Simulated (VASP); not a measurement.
Set up this calculation in VASP 6.6.1, as the native input.

```yaml
Task: relaxation of cell and atoms
Functional: PBE
Potentials_or_basis: VASP PAW PBE potentials, release 64 (Co, Si)
Cutoff: 600 eV
k_mesh: 14 × 14 × 14
Occupations: gaussian, width 0.1 eV
Spin: no spin polarisation
Dipole_correction: no
Further_INCAR_settings: ALGO = Normal; EDIFF = 1e-06; IBRION = 2; EDIFFG = -0.005; NSW = 100; ISIF = 3
```

The structure of CoSi2 lies in POSCAR:

```
CoSi2
1.0
    0.0000000000      2.6780000000      2.6780000000
    2.6780000000      0.0000000000      2.6780000000
    2.6780000000      2.6780000000      0.0000000000
Co Si
1 2
Direct
    0.0000000000      0.0000000000      0.0000000000
    0.2500000000      0.2500000000      0.2500000000
    0.7500000000      0.7500000000      0.7500000000
```

These files were run (other wordings do the same):

INCAR

```
  ALGO = Normal
  EDIFF = 1E-6
  EDIFFG = -0.005
  ENCUT = 600
  GGA = PE
  IBRION = 2
  ISIF = 3
  ISMEAR = 0
  LASPH = True
  LCHARG = False
  LREAL = False
  LWAVE = False
  NELM = 80
  NSW = 100
  PREC = Accurate
  SIGMA = 0.1
```

KPOINTS

```
k-points
0
Gamma
  14 14 14
```

Potentials or basis: VASP PAW PBE potentials, release 64 (Co, Si).

The run is started by

```sh
$ cat potpaw_PBE.64/Co/POTCAR potpaw_PBE.64/Si/POTCAR > POTCAR
$ mpirun -np 1 vasp_std > vasp.out
```

It gave:

```yaml
Relaxed_volume: 12.82 Å³/atom
Relaxed_cell: a = 3.789 Å, b = 3.789 Å, c = 3.789 Å, α = 60.00°, β = 60.00°, γ = 60.00°
Space_group_after_relaxing_to_0.1_Å: Fm-3m (No. 225)
Energy_gained_by_relaxing: 0.0 meV/atom
Ionic_steps: 3
Pressure_after_relaxing: 0.0 GPa
Band_gap_on_the_k_mesh: zero (an odd number of electrons rules out a gap without spin polarisation)
```

Caveat: the run has no spin polarisation.

It took 69 s on 1 thread of Intel(R) Xeon(R) Platinum 8559C (Emerald Rapids), with other jobs on the host, peak memory 0.21 GiB.
